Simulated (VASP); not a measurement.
Here is a VASP 6.6.1 calculation.

File INCAR:

```
SYSTEM = ZrOs3
ALGO = Fast
EDIFF = 1E-6
ENCUT = 520
ISIF = 2
ISMEAR = 0
LASPH = .TRUE.
LCHARG = .FALSE.
LREAL = .FALSE.
LWAVE = .FALSE.
NBANDS = 26
NELM = 100
PREC = Accurate
SIGMA = 0.15
```

KPOINTS

```
k-points
0
G
  14 14 14
  0 0 0
```

POSCAR

```
ZrOs3
1.0
    4.1509639238      1.0377409809      1.0377409809
    1.0377409809      4.1509639238      1.0377409809
    1.0377409809      1.0377409809      4.1509639238
Zr Os
1 3
Direct
    0.0000000000      0.0000000000      0.0000000000
    0.5000000000      0.5000000000      0.0000000000
    0.5000000000      0.0000000000      0.5000000000
    0.0000000000      0.5000000000      0.5000000000
```

Potentials or basis: VASP PAW LDA potentials, release 64 (Zr_sv, Os).

Launch:

```sh
$ cat potpaw_LDA.64/Zr_sv/POTCAR potpaw_LDA.64/Os/POTCAR > POTCAR
$ mpirun -np 1 vasp_std > vasp.out
```

Q: What does it give for the band gap on the k mesh?

A: Zero (bands 18 and 19 overlap by 3.89 eV).

Q: What does it give for the pressure?

A: 192.3 GPa.

Stress tensor (GPa, compression positive):
```
192.33 -99.60 -99.60
-99.60 192.33 -99.60
-99.60 -99.60 192.33
```

Caveat: the cell stands under pressure; spin-orbit coupling is left out, which moves the levels of the heavy elements.

Time and hardware: the LDA single point behind this (4 atoms in its input) took 7 min of wall time on one MPI rank of AMD EPYC 9R45 (Zen 5). The host was shared with other jobs.
